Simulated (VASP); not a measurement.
# GaP in VASP: a series of runs

GaP is run at these levels: LDA; tasks: single point.

All numbers are computed with VASP 6.6.1; they aren't measurements. Logs are shortened: lines on timing, memory, paths and dates and some standing lists are left out, and cuts for length are marked.

## (1) The cell of the first run

The cell holds a slab with vacuum, 2 atoms: a = 3.826 Å, b = 3.826 Å, c = 28.000 Å, α = 90.00°, β = 90.00°, γ = 120.00°.

## (2) Single point, LDA

Contents of INCAR:

```
ALGO     = Normal         # electronic algorithm
DIPOL    = 0.5 0.5 0.500
EDIFF    = 1E-6           # SCF threshold, eV
ENCUT    = 400            # plane-wave cutoff, eV
GGA_COMPAT= False        
IDIPOL   = 3            
ISIF     = 2              # what is computed and relaxed
ISMEAR   = 0              # smearing method
LASPH    = True           # aspherical terms in the spheres
LCHARG   = False          # write CHGCAR
LDIPOL   = True         
LREAL    = False          # projectors in reciprocal space
LWAVE    = False          # write WAVECAR
NBANDS   = 16             # bands
NELM     = 120            # most SCF steps
NELMDL   = -8           
PREC     = Accurate       # precision mode
SIGMA    = 0.02           # smearing width, eV
```

Contents of KPOINTS:

```
k-points
0
Gamma
  9 9 1
```

Contents of POSCAR:

```
GaP
1.0
    3.8263775517      0.0000000000      0.0000000000
   -1.9131887758      3.3137401642      0.0000000000
    0.0000000000      0.0000000000     28.0000000000
Ga P
1 1
Direct
    0.3333333333      0.6666666667      0.5061479254
    0.6666666667      0.3333333333      0.4938520746
```

Potentials or basis: VASP PAW LDA potentials, release 64 (Ga_d, P).

Started as:

```
$ cat potpaw_LDA.64/Ga_d/POTCAR potpaw_LDA.64/P/POTCAR > POTCAR
$ mpirun -np 1 vasp_std > vasp.out
```

OUTCAR:

```text
EDIFF = 1E-6
   ENCUT = 400
   ISIF = 2
   ISMEAR = 0
   LASPH = True
   LREAL = False
   NELM = 120
   NELMDL = -8
   PREC = Accurate

 ion  position               nearest neighbor table
   1  0.333  0.667  0.506-   2 2.24   2 2.24   2 2.24
   2  0.667  0.333  0.494-   1 2.24   1 2.24   1 2.24

  LATTYP: Found a hexagonal cell.
 ALAT       =     3.8263775517
 C/A-ratio  =     7.3176260371

  Lattice vectors:

 A1 = (   3.8263775517,   0.0000000000,   0.0000000000)
 A2 = (  -1.9131887758,   3.3137401642,   0.0000000000)
 A3 = (   0.0000000000,   0.0000000000,  28.0000000000)

Analysis of symmetry for initial positions (statically):
=====================================================================
 Subroutine PRICEL returns:
 Original cell was already a primitive cell.

 Routine SETGRP: Setting up the symmetry group for a
 hexagonal supercell.

 Subroutine GETGRP returns: Found  6 space group operations
 (whereof  6 operations were pure point group operations)
 out of a pool of 24 trial point group operations.

The static configuration has the point symmetry C_3v.

Analysis of symmetry for dynamics (positions and initial velocities):
=====================================================================
 Subroutine PRICEL returns:
 Original cell was already a primitive cell.

 Routine SETGRP: Setting up the symmetry group for a
 hexagonal supercell.

 Subroutine GETGRP returns: Found  6 space group operations
 (whereof  6 operations were pure point group operations)
 out of a pool of 24 trial point group operations.

The dynamic configuration has the point symmetry C_3v.

 Subroutine INISYM returns: Found  6 space group operations
 (whereof  6 operations are pure point group operations),
 and found     1 'primitive' translations

----------------------------------------------------------------------------------------

                                     Primitive cell

  volume of cell :     355.0294

  direct lattice vectors                    reciprocal lattice vectors
     3.826377552  0.000000000  0.000000000     0.261343787  0.150886906  0.000000000
    -1.913188776  3.313740164  0.000000000     0.000000000  0.301773812  0.000000000
     0.000000000  0.000000000 28.000000000     0.000000000  0.000000000  0.035714286

  length of vectors
     3.826377552  3.826377552 28.000000000     0.301773812  0.301773812  0.035714286

  position of ions in fractional coordinates (direct lattice)
     0.333333333  0.666666667  0.506147925
     0.666666667  0.333333333  0.493852075

  ion indices of the primitive-cell ions
   primitive index   ion index
                 1           1
                 2           2

----------------------------------------------------------------------------------------

 KPOINTS: k-points

Automatic generation of k-mesh.
 Grid dimensions read from file:
 generate k-points for:    9    9    1

 Generating k-lattice:

  Cartesian coordinates                     Fractional coordinates (reciprocal lattice)
     0.029038199  0.016765212  0.000000000     0.111111111  0.000000000  0.000000000
     0.000000000  0.033530424  0.000000000     0.000000000  0.111111111  0.000000000
     0.000000000  0.000000000  0.035714286     0.000000000  0.000000000  1.000000000

  Length of vectors
     0.033530424  0.033530424  0.035714286

  Shift w.r.t. Gamma in fractional coordinates (k-lattice)
     0.000000000  0.000000000  0.000000000

 Subroutine IBZKPT returns following result:
 ===========================================

 Found     12 irreducible k-points:

 Following reciprocal coordinates:
            Coordinates               Weight
  0.000000  0.000000  0.000000      1.000000
  0.111111  0.000000  0.000000      6.000000
  0.222222 -0.000000  0.000000      6.000000
  0.333333  0.000000  0.000000      6.000000
  0.444444 -0.000000  0.000000      6.000000
  0.111111  0.111111  0.000000      6.000000
  0.222222  0.111111  0.000000     12.000000
  0.333333  0.111111  0.000000     12.000000
  0.444444  0.111111  0.000000      6.000000
  0.222222  0.222222  0.000000      6.000000
  0.333333  0.222222  0.000000     12.000000
  0.333333  0.333333  0.000000      2.000000
   k-points           NKPTS =     12   k-points in BZ     NKDIM =     12   number of bands    NBANDS=     16
   number of dos      NEDOS =    301   number of ions     NIONS =      2
   total plane-waves  NPLWV = 150528
   dimension x,y,z NGX =    28 NGY =   28 NGZ =  192
   dimension x,y,z NGXF=    56 NGYF=   56 NGZF=  384
   ions per type =               1   1
   NGX,Y,Z   is equivalent  to a cutoff of  12.17, 12.17, 11.40 a.u.
   NGXF,Y,Z  is equivalent  to a cutoff of  24.33, 24.33, 22.80 a.u.
 SYSTEM =  unknown system
   PREC   = accura    normal or accurate (medium, high low for compatibility)
   ISTART =      0    job   : 0-new  1-cont  2-samecut
   ICHARG =      2    charge: 1-file 2-atom 10-const
   ISPIN  =      1    spin polarized calculation?
   LNONCOLLINEAR =      F non collinear calculations
   LSORBIT =      F    spin-orbit coupling
   LASPH  =      T    aspherical Exc in radial PAW
   ENCUT  =  400.0 eV  29.40 Ry    5.42 a.u.   6.24  6.24 45.66*2*pi/ulx,y,z
   NELM   =    120;   NELMIN=  2; NELMDL= -8     # of ELM steps
   EDIFF  = 0.1E-05   stopping-criterion for ELM
   LREAL  =      F    real-space projection
   EDIFFG = 0.1E-04   stopping-criterion for IOM
   NSW    =      0    number of steps for IOM
   IBRION =     -1    ionic relax: 0-MD 1-quasi-New 2-CG
   NFREE  =      0    steps in history (QN), initial steepest desc. (CG)
   ISIF   =      2    stress and relaxation
   ISYM   =      2    0-nonsym 1-usesym 2-fastsym
   POTIM  = 0.5000    time-step for ionic-motion
   TEBEG  =    0.0;   TEEND  =   0.0 temperature during run
   PSTRESS=    0.0 pullay stress
   NELECT =      18.0000    total number of electrons
   NUPDOWN=      -1.0000    fix difference up-down
   EMIN   =  10.00;   EMAX   =-10.00  energy-range for DOS
   EFERMI =   0.00;   METHOD = LEGACY
   ISMEAR =     0;   SIGMA  =   0.02  broadening in eV -4-tet -1-fermi 0-gaus
   EFERMI_NEDOS =   21; number of points for ismear=-14 and -15
   IALGO  =     38    algorithm
   IMIX   =      4    mixing-type and parameters
     AMIX     =   0.40;   BMIX     =  1.00
     AMIX_MAG =   1.60;   BMIX_MAG =  1.00
  volume/ion in A,a.u.               =     177.51      1197.93
  Fermi-wavevector in a.u.,A,eV,Ry     =   0.605914  1.145011  4.995129  0.367132
  Thomas-Fermi vector in A             =   1.659814
   LORBIT       =      0    0 simple, 1 ext, 2 COOP (PROOUT), +10 PAW based schemes
   GGA     = CA    functional components
   LHFCALC =     F    Hartree Fock is set to
   AEXX    =    0.0000 exact exchange contribution
   IVDW    =     0    specifies the selected vdW correction
   LEPSILON=     F    determine dielectric tensor
   LRPA    =     F    only Hartree local field effects (RPA)
 non-spin polarized calculation
 Gauss-broadening in eV      SIGMA  =   0.02
  energy-cutoff  :      400.00
  volume of cell :      355.03
 maximum number of plane-waves:      6487
 NGX is ok and might be reduce to    28
   NGX = 13   NGY = 13   NGZ = 91

 dipolmoment           0.000000      0.000000      0.000001 electrons x Angstroem

 number of electron      17.9999994 magnetization

 dipolmoment           0.000000      0.000000     -0.045748 electrons x Angstroem

 Free energy of the ion-electron system (eV)
  ---------------------------------------------------
  ext. energy  EPLUGINS =         0.00000000
  ---------------------------------------------------
  free energy    TOTEN  =        -9.31414944 eV

  energy without entropy =       -9.31414944  energy(sigma->0) =       -9.31414944

 E-fermi :  -4.3529     XC(G=0):  -1.6355

 val. band max:       -4.4532624966   @ k =   0.3333   0.3333   0.0000
 cond. band min:      -2.5757570040   @ k =   0.0000   0.0000   0.0000
 fundamental gap:      1.8775054926
 Fermi energy:        -4.3528532621

 k-point     1 :       0.0000    0.0000    0.0000
  band No.  band energies     occupation
      1     -19.1942      2.00000
      2     -19.0700      2.00000
      3     -19.0700      2.00000
      4     -18.9827      2.00000
      5     -18.9827      2.00000
      6     -15.7133      2.00000
[... 8 lines left out ...]
     15       1.0225      0.00000
     16       1.5069      0.00000

 k-point     2 :       0.1111    0.0000    0.0000
  band No.  band energies     occupation
      1     -19.1875      2.00000
      2     -19.0713      2.00000
      3     -19.0635      2.00000
      4     -18.9852      2.00000
      5     -18.9822      2.00000
      6     -15.5813      2.00000
[... 8 lines left out ...]
     15       1.1683      0.00000
     16       1.5931      0.00000

 k-point     3 :       0.2222   -0.0000    0.0000
  band No.  band energies     occupation
      1     -19.1757      2.00000
      2     -19.0711      2.00000
      3     -19.0480      2.00000
      4     -18.9914      2.00000
      5     -18.9800      2.00000
      6     -15.1925      2.00000
[... 8 lines left out ...]
     15       1.8815      0.00000
     16       2.3283      0.00000

 k-point     4 :       0.3333    0.0000    0.0000
  band No.  band energies     occupation
      1     -19.1719      2.00000
      2     -19.0641      2.00000
      3     -19.0332      2.00000
      4     -18.9978      2.00000
      5     -18.9745      2.00000
      6     -14.5927      2.00000
[... 8 lines left out ...]
     15       3.1169      0.00000
     16       3.2087      0.00000
[... 96 lines left out ...]
 k-point    10 :       0.2222    0.2222    0.0000
  band No.  band energies     occupation
      1     -19.1585      2.00000
      2     -19.0697      2.00000
      3     -19.0300      2.00000
      4     -18.9977      2.00000
      5     -18.9760      2.00000
      6     -14.2563      2.00000
[... 8 lines left out ...]
     15       2.8944      0.00000
     16       3.1855      0.00000

 k-point    11 :       0.3333    0.2222    0.0000
  band No.  band energies     occupation
      1     -19.1528      2.00000
      2     -19.0654      2.00000
      3     -19.0286      2.00000
      4     -18.9982      2.00000
      5     -18.9762      2.00000
      6     -13.7118      2.00000
[... 8 lines left out ...]
     15       4.0255      0.00000
     16       4.2825      0.00000

 k-point    12 :       0.3333    0.3333    0.0000
  band No.  band energies     occupation
      1     -19.1449      2.00000
      2     -19.0670      2.00000
      3     -19.0299      2.00000
      4     -18.9963      2.00000
      5     -18.9800      2.00000
      6     -13.4792      2.00000
[... 8 lines left out ...]
     15       4.1538      0.00000
     16       4.3191      0.00000

------------------------ aborting loop because EDIFF is reached ----------------------------------------

 vacuum level on the upper side and lower side of the slab       (xc-potential included)        -0.326         0.313

  FORCE on cell =-STRESS in cart. coord.  units (eV):
  Direction    XX          YY          ZZ          XY          YZ          ZX
  --------------------------------------------------------------------------------------
  -------------------------------------------------------------------------------------
  Total       -0.0252552     -0.0252552     -0.0536836     -0.0000000      0.0000000      0.0000000
  in kB       -0.1139719     -0.1139719     -0.2422635     -0.0000000      0.0000000      0.0000000
  external PRESSURE =      -0.1567358 kB  Pullay stress =       0.0000000 kB

 VOLUME and BASIS-vectors are now :
 -----------------------------------------------------------------------------
  energy-cutoff  :      400.00
  volume of cell :      355.03
      direct lattice vectors                 reciprocal lattice vectors
     3.826377552  0.000000000  0.000000000     0.261343787  0.150886906  0.000000000
    -1.913188776  3.313740164  0.000000000     0.000000000  0.301773812  0.000000000
     0.000000000  0.000000000 28.000000000     0.000000000  0.000000000  0.035714286

 POSITION                                       TOTAL-FORCE (eV/Angst)
 -----------------------------------------------------------------------------------
     -0.00000      2.20916     14.17214         0.000000      0.000000     -0.000341
      1.91319      1.10458     13.82786        -0.000000     -0.000000      0.000341
 -----------------------------------------------------------------------------------
    total drift:                               -0.000000     -0.000000     -0.001147

  FREE ENERGIE OF THE ION-ELECTRON SYSTEM (eV)
  ---------------------------------------------------
  free  energy   TOTEN  =        -9.3141494364 eV

  energy  without entropy=       -9.3141494364  energy(sigma->0) =       -9.31414944

 vacuum level on the upper side and lower side of the slab         0.771         1.424
```

Wall time 2 min (1 thread of Intel Xeon (Emerald Rapids), shared host); peak memory 0.31 GiB.

What came out:

* Free energy: -9.3141 eV
* Band gap on the k mesh: 1.88 eV (least direct gap 2.13 eV)

## (3) Single point, LDA

This run uses another cell than the first one.

Contents of INCAR:

```
SYSTEM = GaP
PREC     = Accurate       ! precision mode
ENCUT    = 400            ! plane-wave cutoff, eV
EDIFF    = 1E-6           ! SCF threshold, eV
ISMEAR   = 0              ! smearing method
SIGMA    = 0.1            ! smearing width, eV
LREAL    = .False.        ! projectors in reciprocal space
LASPH    = .True.         ! aspherical terms in the spheres
NELM     = 120            ! most SCF steps
ALGO     = Normal         ! electronic algorithm
ISIF     = 2              ! what is computed and relaxed
LWAVE    = .False.        ! write WAVECAR
LCHARG   = .False.        ! write CHGCAR
LDIPOL   = .True.       
IDIPOL   = 3            
DIPOL    = 0.5 0.5 0.500
NBANDS   = 16             ! bands
GGA_COMPAT= .False.      
NELMDL   = -8
```

Contents of KPOINTS:

```
regular mesh
0
Gamma
  6 6 1
  0 0 0
```

Contents of POSCAR:

```
GaP
1.0
    3.8862588694      0.0000000000      0.0000000000
   -1.9431294347      3.3655989066      0.0000000000
    0.0000000000      0.0000000000     28.0000000000
Ga P
1 1
Direct
    0.3333333333      0.6666666667      0.5081785714
    0.6666666667      0.3333333333      0.4918214286
```

Potentials or basis: VASP PAW LDA potentials, release 64 (Ga_d, P).

Started as:

```
$ cat potpaw_LDA.64/Ga_d/POTCAR potpaw_LDA.64/P/POTCAR > POTCAR
$ mpirun -np 1 vasp_std > vasp.out
```

Wall time 47 s (1 thread of Intel Xeon 8481C, shared host); peak memory 0.3 GiB.

The run converged. Its results:

- Free energy: -9.2665 eV
- Largest force: 0.271 eV/Å
- Band gap on the k mesh: 1.66 eV (least direct gap 2.00 eV)

Forces on the atoms (eV/Å):
```
Ga   0.000  0.000 -0.271
P    0.000  0.000  0.271
```

Levels at points of the mesh, in eV from the valence-band top:
```
           k point  band 7  band 8  band 9  band 10  band 11  band 12
(0.00, 0.00, 0.00)   -2.37   -0.34   -0.34     1.66     3.69     4.87
(0.50, 0.00, 0.00)   -6.14   -1.80   -0.46     1.91     2.61     6.70
```
